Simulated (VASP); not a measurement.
# BN in VASP: a series of runs

Aim: see how the results for BN move with the level of theory and the settings. Levels: PBEsol, HSE06. Tasks: relaxation of the atoms, single point.

Everything below comes from runs of VASP 6.6.1. Logs are shortened: lines on timing, memory, paths and dates and some standing lists are left out, and cuts for length are marked.

**1. The cell of the first run**

The cell holds a slab with vacuum, 32 atoms: a = 2.550 Å, b = 3.606 Å, c = 32.123 Å, α = 90.00°, β = 90.00°, γ = 90.00°.

**2. Relaxation of the atoms, PBEsol**

INCAR reads:

```
SYSTEM = BN
PREC = Accurate
ENCUT = 520
EDIFF = 1E-6
ISMEAR = -1
SIGMA = 0.05
LREAL = Auto
LASPH = .True.
NELM = 80
ALGO = Normal
ISIF = 2
LWAVE = .False.
LCHARG = .False.
GGA = PS
IBRION = 2
NSW = 100
EDIFFG = -0.03
LUSENCCL = .False.
```

KPOINTS reads:

```
regular mesh
0
Gamma
  6 4 1
  0 0 0
```

POSCAR reads:

```
BN
1.0
    1.8028980000     -1.8028980000      0.0000000000
    0.0000000000      0.0000000000      3.6057950000
  -22.7141210000    -22.7141210000      0.0000000000
B N
16 16
Direct
    0.9989170000      0.9989700000      0.6789630000
    0.0024190000      0.0026120000      0.5186120000
    0.9958300000      0.0003760000      0.3611290000
    0.9865100000      0.9958870000      0.1996950000
    0.9953760000      0.9996560000      0.7580340000
    0.9918730000      0.0051400000      0.5993380000
    0.0064890000      0.0011650000      0.4401850000
    0.9875130000      0.0089040000      0.2805960000
    0.5013500000      0.4992430000      0.7973110000
    0.5046860000      0.5059950000      0.6392380000
    0.4927910000      0.5064430000      0.4791250000
    0.4979300000      0.5081960000      0.3205740000
    0.5013620000      0.5063000000      0.7187970000
    0.5148070000      0.4991460000      0.5589290000
    0.4846560000      0.5082720000      0.4009970000
    0.4931660000      0.5069680000      0.2414780000
    0.9850570000      0.2491160000      0.7975400000
    0.9968510000      0.2497910000      0.6387180000
    0.9974490000      0.2530770000      0.4806750000
    0.0197730000      0.2481720000      0.3220340000
    0.9962790000      0.2535630000      0.7180250000
    0.0039920000      0.2471720000      0.5600180000
    0.0038510000      0.2526490000      0.4004740000
    0.0065070000      0.2489630000      0.2428170000
    0.4779120000      0.7463330000      0.7570440000
    0.5045790000      0.7534900000      0.5992420000
    0.4967860000      0.7550610000      0.4399900000
    0.5043560000      0.7491800000      0.2814510000
    0.4986950000      0.7530260000      0.6781470000
    0.5070510000      0.7562560000      0.5197890000
    0.5044690000      0.7468650000      0.3616670000
    0.4949220000      0.7646260000      0.2024300000
```

Potentials or basis: VASP PAW PBE potentials, release 64 (B, N).

Command:

```bash
$ cat potpaw_PBE.64/B/POTCAR potpaw_PBE.64/N/POTCAR > POTCAR
$ mpirun -np 1 vasp_std > vasp.out
```

OUTCAR:

```text
SYSTEM = BN
   PREC = Accurate
   ENCUT = 520
   EDIFF = 1E-6
   ISMEAR = -1
   LREAL = Auto
   LASPH = .True.
   NELM = 80
   ISIF = 2
   GGA = PS
   IBRION = 2
   NSW = 100
   EDIFFG = -0.03

 ion  position               nearest neighbor table
   1  0.999  0.999  0.679-  29 1.55  29 1.55  21 1.55  18 1.58
   2  0.002  0.003  0.519-  19 1.52  30 1.54  30 1.56  22 1.60
   3  0.996  0.000  0.361-  20 1.54  31 1.55  23 1.56  31 1.59
   4  0.987  0.996  0.200-  32 1.51  32 1.54  24 1.66
   5  0.995  1.000  0.758-  25 1.53  17 1.56  21 1.58  25 1.61
   6  0.992  0.005  0.599-  22 1.54  26 1.54  18 1.54  26 1.59
   7  0.006  0.001  0.440-  27 1.53  23 1.57  27 1.57  19 1.59
   8  0.988  0.009  0.281-  24 1.49  28 1.55  20 1.59  28 1.62
   9  0.501  0.499  0.797-  17 1.53  25 1.57  17 1.60
  10  0.505  0.506  0.639-  29 1.53  18 1.56  26 1.56  18 1.59
  11  0.493  0.506  0.479-  27 1.54  19 1.56  19 1.58  30 1.59
  12  0.498  0.508  0.321-  28 1.53  20 1.54  31 1.58  20 1.63
  13  0.501  0.506  0.719-  25 1.50  21 1.56  21 1.58  29 1.58
  14  0.515  0.499  0.559-  22 1.54  30 1.56  26 1.59  22 1.59
  15  0.485  0.508  0.401-  31 1.53  23 1.53  27 1.54  23 1.61
  16  0.493  0.507  0.241-  24 1.55  28 1.55  32 1.56  24 1.61
  17  0.985  0.249  0.798-   9 1.53   5 1.56   9 1.60
  18  0.997  0.250  0.639-   6 1.54  10 1.56   1 1.58  10 1.59
  19  0.997  0.253  0.481-   2 1.52  11 1.56  11 1.58   7 1.59
  20  0.020  0.248  0.322-  12 1.54   3 1.54   8 1.59  12 1.63
  21  0.996  0.254  0.718-   1 1.55  13 1.56  13 1.58   5 1.58
  22  0.004  0.247  0.560-   6 1.54  14 1.54  14 1.59   2 1.60
  23  0.004  0.253  0.400-  15 1.53   3 1.56   7 1.57  15 1.61
  24  0.007  0.249  0.243-   8 1.49  16 1.55  16 1.61   4 1.66
  25  0.478  0.746  0.757-  13 1.50   5 1.53   9 1.57   5 1.61
  26  0.505  0.753  0.599-   6 1.54  10 1.56  14 1.59   6 1.59
  27  0.497  0.755  0.440-   7 1.53  15 1.54  11 1.54   7 1.57
  28  0.504  0.749  0.281-  12 1.53   8 1.55  16 1.55   8 1.62
  29  0.499  0.753  0.678-  10 1.53   1 1.55   1 1.55  13 1.58
  30  0.507  0.756  0.520-   2 1.54  14 1.56   2 1.56  11 1.59
  31  0.504  0.747  0.362-  15 1.53   3 1.55  12 1.58   3 1.59
  32  0.495  0.765  0.202-   4 1.51   4 1.54  16 1.56

  LATTYP: Found a simple orthorhombic cell.
 ALAT       =     2.5496828032
 B/A-ratio  =     1.4142131702
 C/A-ratio  =    12.5986722488

  Lattice vectors:

 A1 = (   1.8028980000,  -1.8028980000,   0.0000000000)
 A2 = (   0.0000000000,   0.0000000000,   3.6057950000)
 A3 = ( -22.7141210000, -22.7141210000,   0.0000000000)

Analysis of symmetry for initial positions (statically):
=====================================================================
 Subroutine PRICEL returns:
 Original cell was already a primitive cell.

 Routine SETGRP: Setting up the symmetry group for a
 simple orthorhombic supercell.

 Subroutine GETGRP returns: Found  1 space group operations
 (whereof  1 operations were pure point group operations)
 out of a pool of  8 trial point group operations.

The static configuration has the point symmetry C_1 .

Analysis of symmetry for dynamics (positions and initial velocities):
=====================================================================
 Subroutine PRICEL returns:
 Original cell was already a primitive cell.

 Routine SETGRP: Setting up the symmetry group for a
 simple orthorhombic supercell.

 Subroutine GETGRP returns: Found  1 space group operations
 (whereof  1 operations were pure point group operations)
 out of a pool of  8 trial point group operations.

The dynamic configuration has the point symmetry C_1 .

 Subroutine INISYM returns: Found  1 space group operations
 (whereof  1 operations are pure point group operations),
 and found     1 'primitive' translations

----------------------------------------------------------------------------------------

                                     Primitive cell

  volume of cell :     295.3236

  direct lattice vectors                    reciprocal lattice vectors
     1.802898000 -1.802898000  0.000000000     0.277331274 -0.277331274  0.000000000
     0.000000000  0.000000000  3.605795000     0.000000000  0.000000000  0.277331351
   -22.714121000-22.714121000  0.000000000    -0.022012738 -0.022012738  0.000000000

  length of vectors
[... 99 lines left out ...]
  0.000000  0.000000  0.000000      1.000000
  0.166667  0.000000  0.000000      2.000000
  0.333333  0.000000  0.000000      2.000000
  0.500000  0.000000  0.000000      1.000000
  0.000000  0.250000  0.000000      2.000000
  0.166667  0.250000  0.000000      2.000000
  0.166667 -0.250000  0.000000      2.000000
  0.333333  0.250000  0.000000      2.000000
  0.333333 -0.250000  0.000000      2.000000
  0.500000  0.250000  0.000000      2.000000
  0.000000  0.500000  0.000000      1.000000
  0.166667  0.500000  0.000000      2.000000
  0.333333  0.500000  0.000000      2.000000
  0.500000  0.500000  0.000000      1.000000
   k-points           NKPTS =     14   k-points in BZ     NKDIM =     14   number of bands    NBANDS=     81
   number of dos      NEDOS =    301   number of ions     NIONS =     32
   total plane-waves  NPLWV = 134400
   dimension x,y,z NGX =    20 NGY =   28 NGZ =  240
   dimension x,y,z NGXF=    40 NGYF=   56 NGZF=  480
   ions per type =              16  16
   NGX,Y,Z   is equivalent  to a cutoff of  13.04, 12.91, 12.42 a.u.
   NGXF,Y,Z  is equivalent  to a cutoff of  26.08, 25.82, 24.84 a.u.
 SYSTEM =  BN
   PREC   = accura    normal or accurate (medium, high low for compatibility)
   ISTART =      0    job   : 0-new  1-cont  2-samecut
   ICHARG =      2    charge: 1-file 2-atom 10-const
   ISPIN  =      1    spin polarized calculation?
   LNONCOLLINEAR =      F non collinear calculations
   LSORBIT =      F    spin-orbit coupling
   LASPH  =      T    aspherical Exc in radial PAW
   ENCUT  =  520.0 eV  38.22 Ry    6.18 a.u.   4.74  6.70 59.73*2*pi/ulx,y,z
   NELM   =     80;   NELMIN=  2; NELMDL= -5     # of ELM steps
   EDIFF  = 0.1E-05   stopping-criterion for ELM
   LREAL  =      T    real-space projection
   EDIFFG = -.3E-01   stopping-criterion for IOM
   NSW    =    100    number of steps for IOM
   IBRION =      2    ionic relax: 0-MD 1-quasi-New 2-CG
   NFREE  =      1    steps in history (QN), initial steepest desc. (CG)
   ISIF   =      2    stress and relaxation
   ISYM   =      2    0-nonsym 1-usesym 2-fastsym
   POTIM  = 0.5000    time-step for ionic-motion
   TEBEG  =    0.0;   TEEND  =   0.0 temperature during run
   PSTRESS=    0.0 pullay stress
   NELECT =     128.0000    total number of electrons
   NUPDOWN=      -1.0000    fix difference up-down
   EMIN   =  10.00;   EMAX   =-10.00  energy-range for DOS
   EFERMI =   0.00;   METHOD = LEGACY
   ISMEAR =    -1;   SIGMA  =   0.05  broadening in eV -4-tet -1-fermi 0-gaus
   EFERMI_NEDOS =   21; number of points for ismear=-14 and -15
   IALGO  =     38    algorithm
   IMIX   =      4    mixing-type and parameters
     AMIX     =   0.40;   BMIX     =  1.00
     AMIX_MAG =   1.60;   BMIX_MAG =  1.00
  volume/ion in A,a.u.               =       9.23        62.28
  Fermi-wavevector in a.u.,A,eV,Ry     =   1.238926  2.341231 20.884102  1.534938
  Thomas-Fermi vector in A             =   2.373431
   LORBIT       =      0    0 simple, 1 ext, 2 COOP (PROOUT), +10 PAW based schemes
   GGA     = PS    functional components
   LHFCALC =     F    Hartree Fock is set to
   AEXX    =    0.0000 exact exchange contribution
   IVDW    =     0    specifies the selected vdW correction
   LEPSILON=     F    determine dielectric tensor
   LRPA    =     F    only Hartree local field effects (RPA)
 conjugate gradient relaxation of ions
 non-spin polarized calculation
  energy-cutoff  :      520.00
  volume of cell :      295.32
 maximum number of plane-waves:      7998
 NGX is ok and might be reduce to    20

--------------------------------------- Ionic step        1  -------------------------------------------

 number of electron     128.0000008 magnetization

 Free energy of the ion-electron system (eV)
  ---------------------------------------------------
  ext. energy  EPLUGINS =         0.00000000
  ---------------------------------------------------
  free energy    TOTEN  =      -287.03799134 eV

  energy without entropy =     -287.03794522  energy(sigma->0) =     -287.03796828

------------------------ aborting loop because EDIFF is reached ----------------------------------------

  FORCE on cell =-STRESS in cart. coord.  units (eV):
  Direction    XX          YY          ZZ          XY          YZ          ZX
  --------------------------------------------------------------------------------------
  -------------------------------------------------------------------------------------
  Total       -3.9057354     -4.6158899     -5.3280197      0.3595855     -0.1108853     -0.1221774
  in kB      -21.1892352    -25.0419360    -28.9053533      1.9508087     -0.6015702     -0.6628316
  external PRESSURE =     -25.0455082 kB  Pullay stress =       0.0000000 kB
[... 179 lines left out ...]
  FREE ENERGIE OF THE ION-ELECTRON SYSTEM (eV)
  ---------------------------------------------------
  free  energy   TOTEN  =      -289.3947462589 eV

  energy  without entropy=     -289.3947462578  energy(sigma->0) =     -289.39474626

[... ionic steps 4 to 25 ...]

--------------------------------------- Ionic step       26  -------------------------------------------

 number of electron     128.0000014 magnetization

------------------------ aborting loop because EDIFF is reached ----------------------------------------
[... 127 lines left out ...]
--------------------------------------- Ionic step       28  -------------------------------------------

 number of electron     128.0000013 magnetization

 Free energy of the ion-electron system (eV)
  ---------------------------------------------------
  ext. energy  EPLUGINS =         0.00000000
  ---------------------------------------------------
  free energy    TOTEN  =      -289.90680435 eV

  energy without entropy =     -289.90680435  energy(sigma->0) =     -289.90680435

 E-fermi :   3.4956     XC(G=0):  -8.7936

 val. band max:        2.4181591357   @ k =   0.0000   0.0000   0.0000
 cond. band min:       4.8578268892   @ k =   0.5000   0.0000   0.0000
 fundamental gap:      2.4396677535
 Fermi energy:         3.4956455160

 k-point     1 :       0.0000    0.0000    0.0000
  band No.  band energies     occupation
      1     -18.1503      2.00000
      2     -17.9643      2.00000
      3     -17.6667      2.00000
      4     -17.2664      2.00000
      5     -16.7634      2.00000
      6     -16.1556      2.00000
[... 1095 lines left out ...]
     75      11.9772      0.00000
     76      11.9776      0.00000
 [bands above 76 left out]

------------------------ aborting loop because EDIFF is reached ----------------------------------------

  FORCE on cell =-STRESS in cart. coord.  units (eV):
  Direction    XX          YY          ZZ          XY          YZ          ZX
  --------------------------------------------------------------------------------------
  -------------------------------------------------------------------------------------
  Total       -1.3172590     -1.1890586      2.5014680      0.3152035     -0.0992386     -0.0985530
  in kB       -7.1463394     -6.4508320     13.5708614      1.7100290     -0.5383853     -0.5346659
  external PRESSURE =      -0.0087700 kB  Pullay stress =       0.0000000 kB
[... 47 lines left out ...]
  FREE ENERGIE OF THE ION-ELECTRON SYSTEM (eV)
  ---------------------------------------------------
  free  energy   TOTEN  =      -289.9068043507 eV

  energy  without entropy=     -289.9068043506  energy(sigma->0) =     -289.90680435

 reached required accuracy - stopping structural energy minimisation
```

Run time: 14 min. Hardware: 1 × NVIDIA H100 80GB with 1 thread of Intel Xeon 8481C, shared host; peak memory 1.4 GiB.

Results:

* Free energy: -289.9068 eV
* Energy gained by relaxing: 89.7 meV/atom
* Ionic steps: 28
* Largest force after relaxing: 0.015 eV/Å
* Band gap on the k mesh: 2.44 eV (least direct gap 2.93 eV)

Forces in eV/Å, atoms in the order of the input:
```
B    0.011  0.004 -0.008
B   -0.005  0.006  0.006
B   -0.003  0.000 -0.009
B   -0.005 -0.002  0.003
B   -0.001  0.001  0.001
B    0.005 -0.002  0.011
B    0.000  0.004 -0.004
B   -0.004 -0.005  0.009
B    0.003 -0.004  0.009
B    0.009  0.006 -0.006
B   -0.013 -0.004 -0.006
B    0.002  0.001 -0.006
B    0.009  0.010  0.007
B   -0.006 -0.005  0.001
B    0.000  0.000  0.001
B   -0.005 -0.007 -0.002
N   -0.002  0.000 -0.001
N    0.007 -0.002 -0.004
N   -0.013 -0.002 -0.004
N    0.008  0.003  0.000
N    0.006  0.006  0.008
N    0.001  0.001  0.008
N   -0.001  0.002  0.005
N   -0.004 -0.006 -0.005
N    0.006  0.009 -0.005
N    0.004  0.000  0.008
N   -0.009 -0.004 -0.004
N   -0.002 -0.007  0.007
N    0.007  0.000 -0.004
N   -0.013 -0.002 -0.001
N    0.005 -0.001 -0.013
N    0.002  0.003 -0.003
```

Step by step:
| step | energy change (eV) | largest force (eV/Å) | pressure (GPa) |
| --- | --- | --- | --- |
| 1 | 0.0000 | 6.3489 | -2.50 |
| 2 | -0.6031 | 3.4776 | 1.17 |
| 3 | -2.3568 | 2.1959 | -1.36 |
| 4 | -2.5228 | 1.8609 | -0.47 |
| 5 | -2.7127 | 0.9767 | -0.93 |
| 6 | -2.8131 | 0.7393 | -0.64 |
| 7 | -2.8300 | 0.5374 | -0.77 |
| 8 | -2.8500 | 0.2840 | -0.50 |
| 9 | -2.8504 | 0.2716 | -0.54 |
| 10 | -2.8595 | 0.1860 | -0.32 |
| 11 | -2.8595 | 0.1844 | -0.32 |
| 12 | -2.8636 | 0.1143 | -0.21 |
| 13 | -2.8636 | 0.1158 | -0.21 |
| 14 | -2.8658 | 0.0808 | -0.18 |
| 15 | -2.8658 | 0.0853 | -0.18 |
| 16 | -2.8666 | 0.0661 | -0.16 |
| 17 | -2.8666 | 0.0555 | -0.16 |
| 18 | -2.8672 | 0.0304 | -0.14 |
| 19 | -2.8672 | 0.0445 | -0.13 |
| 20 | -2.8676 | 0.0400 | -0.11 |
| 21 | -2.8676 | 0.0586 | -0.10 |
| 22 | -2.8679 | 0.0457 | -0.09 |
| 23 | -2.8682 | 0.0572 | -0.05 |
| 24 | -2.8685 | 0.0476 | -0.04 |
| 25 | -2.8686 | 0.0369 | -0.02 |
| 26 | -2.8685 | 0.0491 | 0.02 |
| 27 | -2.8687 | 0.0313 | -0.01 |
| 28 | -2.8688 | 0.0149 | 0.00 |

Final structure:
```
CELL_PARAMETERS angstrom
1.80290 -1.80290 0.00000
0.00000 0.00000 3.60580
-22.71412 -22.71412 0.00000
ATOMIC_POSITIONS crystal
B 0.99736 0.00475 0.67879
B 0.99957 0.00474 0.51962
B 0.99923 0.00539 0.36066
B 0.99881 0.95413 0.20846
B 0.99742 0.00164 0.75983
B 0.99807 0.00433 0.59917
B 0.99978 0.00527 0.44012
B 0.99875 0.00349 0.28152
B 0.49728 0.45262 0.79114
B 0.49764 0.50419 0.63893
B 0.49987 0.50511 0.47985
B 0.49889 0.50593 0.32082
B 0.49743 0.50228 0.71809
B 0.49881 0.50447 0.55939
B 0.49950 0.50546 0.40038
B 0.49871 0.50301 0.23976
N 0.99732 0.26827 0.79782
N 0.99760 0.25427 0.63891
N 0.99987 0.25507 0.47986
N 0.99889 0.25581 0.32085
N 0.99742 0.25304 0.71840
N 0.99881 0.25441 0.55939
N 0.99952 0.25542 0.40037
N 0.99872 0.26021 0.24051
N 0.49742 0.75883 0.75909
N 0.49810 0.75431 0.59918
N 0.49979 0.75527 0.44012
N 0.49873 0.75429 0.28120
N 0.49737 0.75462 0.67876
N 0.49956 0.75474 0.51962
N 0.49916 0.75552 0.36067
N 0.49879 0.76974 0.20178
```

Caveat: the k points lie up to 0.44 Å⁻¹ apart; there is no dipole correction, which matters where the two faces differ; the PAW data sets were made with another functional, which shifts forces and pressure a little.

(Continued in part 2 of 2.)
